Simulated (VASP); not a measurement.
# GaSbH2 in VASP: further runs

The runs below take GaSbH2 through single point, with PBE+D3(BJ).

All numbers are computed with VASP 6.6.1; they aren't measurements. Logs are shortened: lines on timing, memory, paths and dates and some standing lists are left out, and cuts for length are marked.

### Step 1. The cell of the first run

The cell holds a slab with vacuum, 4 atoms: a = 4.262 Å, b = 4.262 Å, c = 24.100 Å, α = 90.00°, β = 90.00°, γ = 120.00°.

### Step 2. Single point, PBE+D3(BJ)

Input file INCAR:

```
PREC = Accurate
ENCUT = 400
EDIFF = 1E-6
ISMEAR = 0
SIGMA = 0.05
LREAL = False
LASPH = True
NELM = 120
ALGO = Normal
ISIF = 2
LWAVE = False
LCHARG = False
LDIPOL = True
IDIPOL = 3
DIPOL = 0.5 0.5 0.502
GGA = PE
IVDW = 12
NBANDS = 18
GGA_COMPAT = False
NELMDL = -8
```

Input file KPOINTS:

```
Automatic mesh
0
Gamma
  9 9 1
```

Input file POSCAR:

```
GaSbH2
1.0
    4.2621300000      0.0000000000      0.0000000000
   -2.1310650000      3.6911128500      0.0000000000
    0.0000000000      0.0000000000     24.0999999560
Ga Sb H
1 1 2
Direct
    0.3333333300      0.6666666700      0.5215767619
    0.6666666700      0.3333333300      0.4854771821
    0.3333333300      0.6666666700      0.5850622399
    0.6666666700      0.3333333300      0.4149377601
```

Potentials or basis: VASP PAW PBE potentials, release 64 (Ga_d, Sb, H).

The run is started by

```console
> cat potpaw_PBE.64/Ga_d/POTCAR potpaw_PBE.64/Sb/POTCAR potpaw_PBE.64/H/POTCAR > POTCAR
> mpirun -np 1 vasp_std > vasp.out
```

OUTCAR:

```text
PREC = Accurate
   ENCUT = 400
   EDIFF = 1E-6
   ISMEAR = 0
   LREAL = False
   LASPH = True
   NELM = 120
   ISIF = 2
   GGA = PE
   IVDW = 12
   NELMDL = -8
 IVDW          = 12

 ion  position               nearest neighbor table
   1  0.333  0.667  0.522-   3 1.53   2 2.61   2 2.61   2 2.61
   2  0.667  0.333  0.485-   4 1.70   1 2.61   1 2.61   1 2.61
   3  0.333  0.667  0.585-   1 1.53
   4  0.667  0.333  0.415-   2 1.70

  LATTYP: Found a hexagonal cell.
 ALAT       =     4.2621300000
 C/A-ratio  =     5.6544497601

  Lattice vectors:

 A1 = (   4.2621300000,   0.0000000000,   0.0000000000)
 A2 = (  -2.1310650000,   3.6911128500,   0.0000000000)
 A3 = (   0.0000000000,   0.0000000000,  24.0999999560)

Analysis of symmetry for initial positions (statically):
=====================================================================
 Subroutine PRICEL returns:
 Original cell was already a primitive cell.

 Routine SETGRP: Setting up the symmetry group for a
 hexagonal supercell.

 Subroutine GETGRP returns: Found  6 space group operations
 (whereof  6 operations were pure point group operations)
 out of a pool of 24 trial point group operations.

The static configuration has the point symmetry C_3v.

Analysis of symmetry for dynamics (positions and initial velocities):
=====================================================================
 Subroutine PRICEL returns:
 Original cell was already a primitive cell.

 Routine SETGRP: Setting up the symmetry group for a
 hexagonal supercell.

 Subroutine GETGRP returns: Found  6 space group operations
 (whereof  6 operations were pure point group operations)
 out of a pool of 24 trial point group operations.

The dynamic configuration has the point symmetry C_3v.

 Subroutine INISYM returns: Found  6 space group operations
 (whereof  6 operations are pure point group operations),
 and found     1 'primitive' translations

----------------------------------------------------------------------------------------

                                     Primitive cell

  volume of cell :     379.1413

  direct lattice vectors                    reciprocal lattice vectors
     4.262130000  0.000000000  0.000000000     0.234624472  0.135460502  0.000000000
    -2.131065000  3.691112850  0.000000000     0.000000000  0.270921004  0.000000000
     0.000000000  0.000000000 24.099999956     0.000000000  0.000000000  0.041493776

  length of vectors
     4.262130000  4.262129996 24.099999956     0.270921004  0.270921004  0.041493776

  position of ions in fractional coordinates (direct lattice)
     0.333333330  0.666666670  0.521576762
     0.666666670  0.333333330  0.485477182
     0.333333330  0.666666670  0.585062240
     0.666666670  0.333333330  0.414937760

  ion indices of the primitive-cell ions
   primitive index   ion index
                 1           1
                 2           2
                 3           3
                 4           4

----------------------------------------------------------------------------------------

 KPOINTS: Automatic mesh

Automatic generation of k-mesh.
 Grid dimensions read from file:
 generate k-points for:    9    9    1

 Generating k-lattice:

  Cartesian coordinates                     Fractional coordinates (reciprocal lattice)
     0.026069386  0.015051167  0.000000000     0.111111111  0.000000000  0.000000000
     0.000000000  0.030102334  0.000000000     0.000000000  0.111111111  0.000000000
     0.000000000  0.000000000  0.041493776     0.000000000  0.000000000  1.000000000

  Length of vectors
     0.030102334  0.030102334  0.041493776

  Shift w.r.t. Gamma in fractional coordinates (k-lattice)
     0.000000000  0.000000000  0.000000000

 Subroutine IBZKPT returns following result:
 ===========================================

 Found     12 irreducible k-points:

 Following reciprocal coordinates:
            Coordinates               Weight
  0.000000  0.000000  0.000000      1.000000
  0.111111  0.000000  0.000000      6.000000
  0.222222  0.000000  0.000000      6.000000
  0.333333 -0.000000  0.000000      6.000000
  0.444444  0.000000  0.000000      6.000000
  0.111111  0.111111  0.000000      6.000000
  0.222222  0.111111  0.000000     12.000000
  0.333333  0.111111  0.000000     12.000000
  0.444444  0.111111  0.000000      6.000000
  0.222222  0.222222  0.000000      6.000000
  0.333333  0.222222  0.000000     12.000000
  0.333333  0.333333  0.000000      2.000000
   k-points           NKPTS =     12   k-points in BZ     NKDIM =     12   number of bands    NBANDS=     18
   number of dos      NEDOS =    301   number of ions     NIONS =      4
   total plane-waves  NPLWV = 125440
   dimension x,y,z NGX =    28 NGY =   28 NGZ =  160
   dimension x,y,z NGXF=    56 NGYF=   56 NGZF=  320
   ions per type =               1   1   2
   NGX,Y,Z   is equivalent  to a cutoff of  10.92, 10.92, 11.04 a.u.
   NGXF,Y,Z  is equivalent  to a cutoff of  21.84, 21.84, 22.07 a.u.
 SYSTEM =  unknown system
   PREC   = accura    normal or accurate (medium, high low for compatibility)
   ISTART =      0    job   : 0-new  1-cont  2-samecut
   ICHARG =      2    charge: 1-file 2-atom 10-const
   ISPIN  =      1    spin polarized calculation?
   LNONCOLLINEAR =      F non collinear calculations
   LSORBIT =      F    spin-orbit coupling
   LASPH  =      T    aspherical Exc in radial PAW
   ENCUT  =  400.0 eV  29.40 Ry    5.42 a.u.   6.95  6.95 39.30*2*pi/ulx,y,z
   NELM   =    120;   NELMIN=  2; NELMDL= -8     # of ELM steps
   EDIFF  = 0.1E-05   stopping-criterion for ELM
   LREAL  =      F    real-space projection
   EDIFFG = 0.1E-04   stopping-criterion for IOM
   NSW    =      0    number of steps for IOM
   IBRION =     -1    ionic relax: 0-MD 1-quasi-New 2-CG
   NFREE  =      0    steps in history (QN), initial steepest desc. (CG)
   ISIF   =      2    stress and relaxation
   ISYM   =      2    0-nonsym 1-usesym 2-fastsym
   POTIM  = 0.5000    time-step for ionic-motion
   TEBEG  =    0.0;   TEEND  =   0.0 temperature during run
   PSTRESS=    0.0 pullay stress
   NELECT =      20.0000    total number of electrons
   NUPDOWN=      -1.0000    fix difference up-down
   EMIN   =  10.00;   EMAX   =-10.00  energy-range for DOS
   EFERMI =   0.00;   METHOD = LEGACY
   ISMEAR =     0;   SIGMA  =   0.05  broadening in eV -4-tet -1-fermi 0-gaus
   EFERMI_NEDOS =   21; number of points for ismear=-14 and -15
   IALGO  =     38    algorithm
   IMIX   =      4    mixing-type and parameters
     AMIX     =   0.40;   BMIX     =  1.00
     AMIX_MAG =   1.60;   BMIX_MAG =  1.00
  volume/ion in A,a.u.               =      94.79       639.64
  Fermi-wavevector in a.u.,A,eV,Ry     =   0.613976  1.160246  5.128935  0.376966
  Thomas-Fermi vector in A             =   1.670819
   LORBIT       =      0    0 simple, 1 ext, 2 COOP (PROOUT), +10 PAW based schemes
   GGA     = PE    functional components
   LHFCALC =     F    Hartree Fock is set to
   AEXX    =    0.0000 exact exchange contribution
   IVDW    =    12    specifies the selected vdW correction
   LEPSILON=     F    determine dielectric tensor
   LRPA    =     F    only Hartree local field effects (RPA)
 non-spin polarized calculation
 Gauss-broadening in eV      SIGMA  =   0.05
  energy-cutoff  :      400.00
  volume of cell :      379.14
 maximum number of plane-waves:      6919
 NGX is ok and might be reduce to    28
   NGX = 13   NGY = 13   NGZ = 79

 number of electron      20.0000004 magnetization

 dipolmoment           0.000000      0.000000      0.076009 electrons x Angstroem

 Free energy of the ion-electron system (eV)
  ---------------------------------------------------
  ext. energy  EPLUGINS =         0.00000000
  ---------------------------------------------------
  free energy    TOTEN  =       -13.27978837 eV

  energy without entropy =      -13.27978837  energy(sigma->0) =      -13.27978837

 E-fermi :  -3.1144     XC(G=0):  -2.1079

 val. band max:       -3.3608897657   @ k =   0.0000   0.0000   0.0000
 cond. band min:      -1.8088389073   @ k =   0.0000   0.0000   0.0000
 fundamental gap:      1.5520508585
 Fermi energy:        -3.1144368918

 k-point     1 :       0.0000    0.0000    0.0000
  band No.  band energies     occupation
      1     -17.7522      2.00000
      2     -17.7445      2.00000
      3     -17.7445      2.00000
      4     -17.6226      2.00000
      5     -17.6226      2.00000
      6     -14.0411      2.00000
[... 10 lines left out ...]
     17       1.8079      0.00000
     18       2.5679      0.00000

 k-point     2 :       0.1111    0.0000    0.0000
  band No.  band energies     occupation
      1     -17.7566      2.00000
      2     -17.7421      2.00000
      3     -17.7411      2.00000
      4     -17.6244      2.00000
      5     -17.6231      2.00000
      6     -13.9336      2.00000
[... 10 lines left out ...]
     17       1.8875      0.00000
     18       2.6099      0.00000

 k-point     3 :       0.2222    0.0000    0.0000
  band No.  band energies     occupation
      1     -17.7648      2.00000
      2     -17.7360      2.00000
      3     -17.7358      2.00000
      4     -17.6290      2.00000
      5     -17.6243      2.00000
      6     -13.6267      2.00000
[... 10 lines left out ...]
     17       2.2418      0.00000
     18       2.7584      0.00000

 k-point     4 :       0.3333   -0.0000    0.0000
  band No.  band energies     occupation
      1     -17.7730      2.00000
      2     -17.7309      2.00000
      3     -17.7289      2.00000
      4     -17.6339      2.00000
      5     -17.6258      2.00000
      6     -13.1843      2.00000
[... 123 lines left out ...]
      4     -17.6344      2.00000
      5     -17.6279      2.00000
      6     -12.9517      2.00000
[... 10 lines left out ...]
     17       3.0488      0.00000
     18       3.4873      0.00000

 k-point    11 :       0.3333    0.2222    0.0000
  band No.  band energies     occupation
      1     -17.7763      2.00000
      2     -17.7295      2.00000
      3     -17.7238      2.00000
      4     -17.6354      2.00000
      5     -17.6298      2.00000
      6     -12.6160      2.00000
[... 10 lines left out ...]
     17       3.8273      0.00000
     18       4.0055      0.00000

 k-point    12 :       0.3333    0.3333    0.0000
  band No.  band energies     occupation
      1     -17.7761      2.00000
      2     -17.7288      2.00000
      3     -17.7240      2.00000
      4     -17.6341      2.00000
      5     -17.6320      2.00000
      6     -12.4858      2.00000
[... 10 lines left out ...]
     17       4.0144      0.00000
     18       4.1426      0.00000

------------------------ aborting loop because EDIFF is reached ----------------------------------------

 vacuum level on the upper side and lower side of the slab       (xc-potential included)         0.419        -0.435

 Edisp (eV)   -0.39029

 E8    (eV) :    -0.1785

  FORCE on cell =-STRESS in cart. coord.  units (eV):
  Direction    XX          YY          ZZ          XY          YZ          ZX
  --------------------------------------------------------------------------------------
  -------------------------------------------------------------------------------------
  Total       1.05986     1.05986     0.91424     0.00000     0.00000     0.00000
  in kB       4.47874     4.47874     3.86341     0.00000     0.00000     0.00000
  external pressure =        4.27 kB  Pullay stress =        0.00 kB

 VOLUME and BASIS-vectors are now :
 -----------------------------------------------------------------------------
  energy-cutoff  :      400.00
  volume of cell :      379.14
      direct lattice vectors                 reciprocal lattice vectors
     4.262130000  0.000000000  0.000000000     0.234624472  0.135460502  0.000000000
    -2.131065000  3.691112850  0.000000000     0.000000000  0.270921004  0.000000000
     0.000000000  0.000000000 24.099999956     0.000000000  0.000000000  0.041493776

 POSITION                                       TOTAL-FORCE (eV/Angst)
 -----------------------------------------------------------------------------------
     -0.00000      2.46074     12.57000         0.000000     -0.000000     -0.360824
      2.13107      1.23037     11.70000        -0.000000     -0.000000      0.151556
     -0.00000      2.46074     14.10000        -0.000000     -0.000000      0.424158
      2.13107      1.23037     10.00000        -0.000000      0.000000     -0.214890
 -----------------------------------------------------------------------------------
    total drift:                                0.000013     -0.000007     -0.000835

  FREE ENERGIE OF THE ION-ELECTRON SYSTEM (eV)
  ---------------------------------------------------
  free  energy   TOTEN  =       -13.6700778344 eV

  energy  without entropy=      -13.6700778344  energy(sigma->0) =      -13.67007783

 vacuum level on the upper side and lower side of the slab         1.914         1.025
```

It took 1.7 min on 1 thread of Intel Xeon Platinum 8259CL at 2.50GHz (Skylake/Cascade Lake), shared host; peak memory 0.37 GiB.

What came out:

```yaml
Free_energy: -13.6701 eV
Largest_force: 0.424 eV/Å
Band_gap_on_the_k_mesh: 1.55 eV
Dispersion_energy_per_atom: -0.098 eV
```

Forces in eV/Å, atoms in the order of the input:
```
Ga   0.000  0.000 -0.361
Sb   0.000  0.000  0.152
H    0.000  0.000  0.424
H    0.000  0.000 -0.215
```

Caveat: spin-orbit coupling is left out, which moves the levels of the heavy elements.

### Step 3. Single point, PBE+D3(BJ)

This run uses another cell than the first one.

Input file INCAR:

```
SYSTEM = GaSbH2
  PREC = Accurate
  ENCUT = 400
  EDIFF = 1E-6
  ISMEAR = 0
  SIGMA = 0.05
  LREAL = .FALSE.
  LASPH = .TRUE.
  NELM = 120
  ALGO = Normal
  ISIF = 2
  LWAVE = .FALSE.
  LCHARG = .TRUE.
  LDIPOL = .TRUE.
  IDIPOL = 3
  DIPOL = 0.5 0.5 0.502
  GGA = PE
  IVDW = 12
  LELF = .TRUE.
  LVHAR = .TRUE.
  LVACPOTAV = .TRUE.
  NBANDS = 18
  GGA_COMPAT = .FALSE.
  NELMDL = -8
```

Input file KPOINTS:

```
Automatic mesh
0
G
  9 9 1
  0 0 0
```

Input file POSCAR:

```
GaSbH2
1.0
    4.3702774172      0.0000000000      0.0000000000
   -2.1851387086      3.7847712649      0.0000000000
    0.0000000000      0.0000000000     24.0999999560
Ga Sb H
1 1 2
Direct
    0.3333333333      0.6666666667      0.5204220744
    0.6666666667      0.3333333333      0.4861214245
    0.3333333333      0.6666666667      0.5853230825
    0.6666666667      0.3333333333      0.4151873626
```

Potentials or basis: VASP PAW PBE potentials, release 64 (Ga_d, Sb, H).

The run is started by

```console
> cat potpaw_PBE.64/Ga_d/POTCAR potpaw_PBE.64/Sb/POTCAR potpaw_PBE.64/H/POTCAR > POTCAR
> mpirun -np 1 vasp_std > vasp.out
```

Run time: 2.2 min. Hardware: 1 thread of Intel Xeon Platinum 8259CL at 2.50GHz (Skylake/Cascade Lake), shared host; peak memory 0.38 GiB.

Results (log left out):

| Property | Result |
| --- | --- |
| Free energy | -13.7077 eV |
| Largest force | 0.109 eV/Å |
| Band gap on the k mesh | 1.26 eV |
| Dispersion energy per atom | -0.092 eV |
| Ionisation potential of the upper face | 5.51 eV |

Forces in eV/Å, atoms in the order of the input:
```
Ga   0.000  0.000  0.019
Sb   0.000  0.000  0.105
H    0.000  0.000 -0.016
H    0.000  0.000 -0.109
```

Levels at points of the mesh, in eV from the valence-band top:
```
           k point  band 7  band 8  band 9  band 10  band 11  band 12  band 13  band 14
(0.00, 0.00, 0.00)   -5.46   -2.21    0.00     0.00     1.26     3.53     4.14     4.14
```

Caveat: spin-orbit coupling is left out, which moves the levels of the heavy elements.
